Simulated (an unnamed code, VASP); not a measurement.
**MgSe in VASP and in the unnamed code**

Contents of INCAR:

```
  PREC = Accurate
  ENCUT = 600
  EDIFF = 1E-6
  ISMEAR = 0
  SIGMA = 0.01
  LREAL = False
  LASPH = True
  NELM = 120
  ALGO = Normal
  ISIF = 2
  LWAVE = False
  LCHARG = False
  GGA = PE
  NBANDS = 11
  GGA_COMPAT = False
```

Contents of KPOINTS:

```
Automatic mesh
0
Gamma
  6 6 6
```

Contents of POSCAR:

```
MgSe
1.0
    0.0000000000      2.9735414851      2.9735414851
    2.9735414851      0.0000000000      2.9735414851
    2.9735414851      2.9735414851      0.0000000000
Mg Se
1 1
Direct
    0.0000000000      0.0000000000      0.0000000000
    0.2500000000      0.2500000000      0.2500000000
```

Input for the unnamed code:

```yaml
crystal:
  lattice:
    - [0.0, 2.9735414851, 2.9735414851]
    - [2.9735414851, 0.0, 2.9735414851]
    - [2.9735414851, 2.9735414851, 0.0]
  atoms:
    - { symbol: Mg, position: [0.0, 0.0, 0.0] }
    - { symbol: Se, position: [0.25, 0.25, 0.25] }
kpoints:
  mp_grid: { grid: [6, 6, 6] }
hamiltonian:
  xc: pbe
scf:
  occupations: { method: fixed }
output:
  optics:
    e_range: [0, 15]
    de: 0.05
    sigma: 0.1
    bands: { spectra_wanted_up_to: 15 }
```

Alike in both runs: task single point; functional PBE; k mesh 6 × 6 × 6; no spin polarisation.

|  | VASP | unnamed code |
| --- | --- | --- |
| version | VASP 6.6.1 | unnamed code |
| potentials or method | VASP PAW PBE potentials, release 64 (Mg, Se) | plane waves, PAW |
| plane-wave cutoff (eV) | 600 | 420 |
| occupations | gaussian, width 0.01 eV | fixed |
| valence electrons in the cell | 8 | 26 |

```csv
,VASP,unnamed code,unnamed code less VASP
gap on the k mesh at the Fermi level (eV),2.64,2.65,+0.007
```

VASP's potentials hold 8 valence electrons a cell and the unnamed code's 26, so a difference there can come from the potentials and not from the codes.

Run times:

|  | VASP | unnamed code |
| --- | --- | --- |
| wall time | not given | 4 s |
| run on | 1 core | 4 threads |
| processor | Intel Xeon 6975P-C (Granite Rapids) | Arm Neoverse V1 |
| launch command | `mpirun -np 1 vasp_std > vasp.out` | `dft run input.yaml --threads 4 --pin off --max-ram 3686MiB --backend cpu --events-out ev --progress --plain --runs-dir out` |

Each run was timed once on a shared host, so it is rough. A run may also have computed things that aren't shown. The unnamed code was a development build.
